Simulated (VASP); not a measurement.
A run of VASP 6.6.1:

The input INCAR:

```
PREC     = Accurate       # precision mode
ENCUT    = 520            # plane-wave cutoff, eV
EDIFF    = 1E-7           # SCF threshold, eV
ISMEAR   = -1             # smearing method
SIGMA    = 0.01           # smearing width, eV
LREAL    = Auto         
LASPH    = T              # aspherical terms in the spheres
NELM     = 120            # most SCF steps
ALGO     = Normal         # electronic algorithm
ISIF     = 2              # what is computed and relaxed
LWAVE    = F              # write WAVECAR
LCHARG   = F              # write CHGCAR
GGA      = PE             # functional
IBRION   = 2              # ionic algorithm
NSW      = 100            # ionic steps
EDIFFG   = -0.01          # ionic threshold
GGA_COMPAT= F            
NELMIN   = 4
```

File KPOINTS:

```
Automatic mesh
0
Gamma
  1 1 1
  0.25 0.25 0.25
```

File POSCAR:

```
SiO2
1.0
   -2.5104095144      4.3481568267      5.5092742089
    5.0208190287      0.0000000000      5.5092742089
    5.0208190287      8.6963136534      0.0000000000
Si O
12 24
Direct
    0.4049039989      0.9284293344      0.0357853328
    0.9049039989      0.4284293344      0.2857853328
    0.0000000000      0.0000000000      0.2617626678
    0.5000000000      0.5000000000      0.0117626678
    0.0950960011      0.5715706656      0.4524519994
    0.5950960011      0.0715706656      0.2024519994
    0.4049039989      0.9284293344      0.5357853328
    0.9049039989      0.4284293344      0.7857853328
    0.0000000000      0.0000000000      0.7617626678
    0.5000000000      0.5000000000      0.5117626678
    0.0950960011      0.5715706656      0.9524519994
    0.5950960011      0.0715706656      0.7024519994
    0.0622038011      0.4766466984      0.3409666961
    0.5622038011      0.9766466984      0.0909666961
    0.0640233197      0.8081605130      0.3886982948
    0.5640233197      0.3081605130      0.1386982948
    0.1820486283      0.0234685378      0.1161971344
    0.6820486283      0.5234685378      0.3661971344
    0.3179513717      0.4765314622      0.4689557175
    0.8179513717      0.9765314622      0.2189557175
    0.4359766803      0.6918394870      0.0747902112
    0.9359766803      0.1918394870      0.3247902112
    0.4377961989      0.0233533016      0.3603919458
    0.9377961989      0.5233533016      0.1103919458
    0.0622038011      0.4766466984      0.8409666961
    0.5622038011      0.9766466984      0.5909666961
    0.0640233197      0.8081605130      0.8886982948
    0.5640233197      0.3081605130      0.6386982948
    0.1820486283      0.0234685378      0.6161971344
    0.6820486283      0.5234685378      0.8661971344
    0.3179513717      0.4765314622      0.9689557175
    0.8179513717      0.9765314622      0.7189557175
    0.4359766803      0.6918394870      0.5747902112
    0.9359766803      0.1918394870      0.8247902112
    0.4377961989      0.0233533016      0.8603919458
    0.9377961989      0.5233533016      0.6103919458
```

Potentials or basis: VASP PAW PBE potentials, release 64 (Si, O).

Launch:

```sh
$ cat potpaw_PBE.64/Si/POTCAR potpaw_PBE.64/O/POTCAR > POTCAR
$ mpirun -np 1 vasp_std > vasp.out
```

Hardware: 1 thread of Intel(R) Xeon(R) Platinum 8175M CPU @ 2.50GHz (Skylake/Cascade Lake) (shared host).

Task: How long does it take, and how much memory?

Result: Wall time 5.2 min on 1 thread of Intel(R) Xeon(R) Platinum 8175M CPU @ 2.50GHz (Skylake/Cascade Lake), with other jobs on the host, peak memory 0.56 GiB. Counts: scf iterations 33, k points 1, ion steps 4.
